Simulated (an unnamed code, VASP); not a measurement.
# AlAs in VASP and in the unnamed code

Contents of INCAR:

```
  ALGO = Normal
  EDIFF = 1E-6
  ENCUT = 500
  GGA = PS
  GGA_COMPAT = False
  ISIF = 2
  ISMEAR = -1
  LASPH = True
  LCHARG = False
  LREAL = False
  LWAVE = False
  NBANDS = 11
  NELM = 120
  PREC = Accurate
  SIGMA = 0.05
```

The input KPOINTS:

```
k-points
0
Gamma
  8 8 8
```

Contents of POSCAR:

```
AlAs
1.0
    0.0000000000      2.8114034545      2.8114034545
    2.8114034545      0.0000000000      2.8114034545
    2.8114034545      2.8114034545      0.0000000000
As Al
1 1
Direct
    0.7500000000      0.7500000000      0.7500000000
    0.0000000000      0.0000000000      0.0000000000
```

File input.yaml:

```yaml
crystal:
  lattice:
    - [0.0, 2.8114034545, 2.8114034545]
    - [2.8114034545, 0.0, 2.8114034545]
    - [2.8114034545, 2.8114034545, 0.0]
  atoms:
    - { symbol: As, position: [0.75, 0.75, 0.75] }
    - { symbol: Al, position: [0.0, 0.0, 0.0] }
kpoints:
  mp_grid: { grid: [8, 8, 8] }
scf:
  occupations: { method: fermi_dirac, width: 0.05 }
hamiltonian:
  xc: pbesol
  pseudopotentials: { kind: all_electron, lapw: { basis_error: 0.0005 } }
output:
  forces: true
  stress: true
  eigenvalues: true
```

Change from the starting cell: volume scaled by 0.98.

Alike in both runs: task single point; functional PBEsol; k mesh 8 × 8 × 8; occupations fermi-dirac, width 0.05 eV; no spin polarisation.

|  | VASP | unnamed code |
| --- | --- | --- |
| version | VASP 6.6.1 | unnamed code |
| potentials or method | VASP PAW PBE potentials, release 64 (As, Al), cutoff 500 eV | all-electron LAPW, scalar-relativistic |

VASP gave:

* gap on the k mesh at the Fermi level (eV): 1.28
* least direct gap on the mesh (eV): 2.14
* pressure (GPa): 2.4

**Question.** Estimate the unnamed code's values.

**Answer.** gap on the k mesh at the Fermi level (eV): 1.29; least direct gap on the mesh (eV): 2.12; pressure (GPa): 2.1.

VASP's potentials were made for PBE, not for PBEsol. The unnamed code ran all-electron here, and VASP with PAW potentials.

Cost of the runs:

|  | VASP | unnamed code |
| --- | --- | --- |
| wall time | not given | 13 s |
| run on | 1 core | 1 thread |
| processor | Intel Xeon 6975P-C | Arm Neoverse V1 |
| launch command | `mpirun -np 1 vasp_std > vasp.out` | `dft run input.yaml --threads 1 --pin off --max-ram 3072MiB --backend cpu --events-out ev --progress --plain --runs-dir out` |

Each time is that of a single run on a shared host, so it is rough. A time includes anything else that the run computed. The unnamed code was a development build. These times show the scale of the cost.
